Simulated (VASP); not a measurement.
The system is CrN2.

```
CELL_PARAMETERS angstrom
3.90179 0.00000 0.00000
0.00000 4.80951 0.00000
0.00000 0.00000 2.78417
ATOMIC_POSITIONS crystal
Cr 0.50000 0.50000 0.50000
Cr 0.00000 0.00000 0.00000
N 0.63383 0.08878 0.50000
N 0.36617 0.91122 0.50000
N 0.13383 0.41123 0.00000
N 0.86617 0.58878 0.00000
```

```yaml
Program: VASP 6.6.1
Task: relaxation of cell and atoms
Functional: PBE
Potentials_or_basis: VASP PAW PBE potentials, release 64 (Cr_pv, N)
Cutoff: 600 eV
k_mesh: 10 × 8 × 12
Occupations: gaussian, width 0.1 eV
Spin: no spin polarisation
```

At the start: pressure -8.8 GPa; volume 8.71 Å³/atom.

Question: Where does the relaxation end?

Answer: Over 13 steps the energy falls by 15.7 meV/atom and the volume is 8.36 Å³/atom (-4.0 %); space group Pnnm (No. 58, to 0.1 Å) before and after.

The path:
```csv
step,energy change (eV),largest force (eV/Å),pressure (GPa),volume (Å³)
1,0.0000,0.1313,-8.85,52.25
2,-0.0277,0.5119,10.58,48.69
3,-0.0685,0.3152,1.47,50.19
4,-0.0748,0.5858,0.09,49.91
5,-0.0832,0.2505,0.61,50.03
6,-0.0920,0.1213,-0.17,50.16
7,-0.0930,0.0679,-0.56,50.21
8,-0.0932,0.1067,0.85,50.03
9,-0.0936,0.0587,0.22,50.11
10,-0.0939,0.0253,0.06,50.12
11,-0.0939,0.0152,0.09,50.12
12,-0.0939,0.0045,-0.07,50.15
13,-0.0939,0.0026,-0.07,50.16
```

Final structure:
```xyz
6
Lattice="3.9429 0.0000 0.0000 0.0000 4.7151 0.0000 0.0000 0.0000 2.6979" Properties=species:S:1:pos:R:3 pbc="T T T"
Cr    1.9714    2.3576    1.3489
Cr    0.0000    0.0000    0.0000
N     2.5104    0.4025    1.3489
N     1.4325    4.3126    1.3489
N     0.5390    1.9551    0.0000
N     3.4039    2.7601    0.0000
```

Caveat: the run has no spin polarisation.

Run time: the PBE cell relaxation behind this (6 atoms in its input) needed 15 min on one MPI rank of Intel Xeon 6975P-C (Granite Rapids). The command was `mpirun -np 1 vasp_std > vasp.out`. The host was shared with other jobs, which can slow a run.
